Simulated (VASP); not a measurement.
Here is a VASP 6.6.1 calculation.

File INCAR:

```
PREC     = Accurate       # precision mode
ENCUT    = 520            # plane-wave cutoff, eV
EDIFF    = 1E-7           # SCF threshold, eV
ISMEAR   = -1             # smearing method
SIGMA    = 0.05           # smearing width, eV
LREAL    = False          # projectors in reciprocal space
LASPH    = True           # aspherical terms in the spheres
NELM     = 150            # most SCF steps
ALGO     = Normal         # electronic algorithm
ISIF     = 2              # what is computed and relaxed
LWAVE    = False          # write WAVECAR
LCHARG   = False          # write CHGCAR
ISPIN    = 2              # spin polarisation
MAGMOM   = 1              # initial moments
LORBIT   = 11             # projections on sites
LMAXMIX  = 6              # l up to which the mixer works
GGA      = PE             # functional
NBANDS   = 22             # bands
```

KPOINTS

```
Automatic mesh
0
Gamma
  7 7 7
```

The input POSCAR:

```
Yb
1.0
    0.0000000000      2.7431000000      2.7431000000
    2.7431000000      0.0000000000      2.7431000000
    2.7431000000      2.7431000000      0.0000000000
Yb
1
Direct
    0.0000000000      0.0000000000      0.0000000000
```

Potentials or basis: VASP PAW PBE potentials, release 64 (Yb).

Launch:

```console
$ cat potpaw_PBE.64/Yb/POTCAR > POTCAR
$ mpirun -np 1 vasp_std > vasp.out
```

Task: Predict the pressure.

Result: -2.2 GPa.

Task: Predict the band gap on the k mesh.

Result: Zero (filled and empty bands touch).

Task: Predict the net moment.

Result: 0.00 μB per cell.

Caveat: spin-orbit coupling is left out, which moves the levels of the heavy elements. The state reached can hang on the start; a lower one may exist.

Run time: the PBE single point behind this took 4.3 min on one MPI rank of Intel Xeon 6975P-C (Granite Rapids). The host was shared with other jobs.
